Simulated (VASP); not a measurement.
Input of a VASP 6.6.1 run:

Contents of INCAR:

```
SYSTEM = Al3Cu
PREC     = Accurate       ! precision mode
ENCUT    = 600            ! plane-wave cutoff, eV
EDIFF    = 1E-8           ! SCF threshold, eV
ISMEAR   = 1              ! smearing method
SIGMA    = 0.1            ! smearing width, eV
LREAL    = .False.        ! projectors in reciprocal space
LASPH    = .True.         ! aspherical terms in the spheres
NELM     = 120            ! most SCF steps
ALGO     = Normal         ! electronic algorithm
ISIF     = 2              ! what is computed and relaxed
LWAVE    = .False.        ! write WAVECAR
LCHARG   = .True.         ! write CHGCAR
GGA      = PS             ! functional
NBANDS   = 18             ! bands
IBRION   = 8              ! ionic algorithm
NSW      = 1              ! ionic steps
GGA_COMPAT= .False.
```

The input KPOINTS:

```
Automatic mesh
0
Gamma
  8 8 8
  0 0 0
```

File POSCAR:

```
Al3Cu
1.0
    3.9241510000      0.0000000000      0.0000000000
    0.0000000000      3.9241510000      0.0000000000
    0.0000000000      0.0000000000      3.9241510000
Al Cu
3 1
Direct
    0.0000000000      0.5000000000      0.5000000000
    0.5000000000      0.0000000000      0.5000000000
    0.5000000000      0.5000000000      0.0000000000
    0.0000000000      0.0000000000      0.0000000000
```

Potentials or basis: VASP PAW PBE potentials, release 64 (Al, Cu).

Launch:

```bash
$ cat potpaw_PBE.64/Al/POTCAR potpaw_PBE.64/Cu/POTCAR > POTCAR
$ mpirun -np 1 vasp_std > vasp.out
```

**Question.** Predict the highest phonon frequency at Γ.

**Answer.** 330 cm⁻¹.

Phonon frequencies in cm⁻¹ (negative: imaginary):
```
              q point                                frequencies
(0.000, 0.000, 0.000)  0 0 0 108 108 108 208 208 208 330 330 330
```

Caveat: the cell stands under pressure or tension, which shifts response properties.

The PBEsol phonon run behind this needed 10 min (wall time) on one MPI rank of virtual AMD Turin. The host was shared with other jobs.
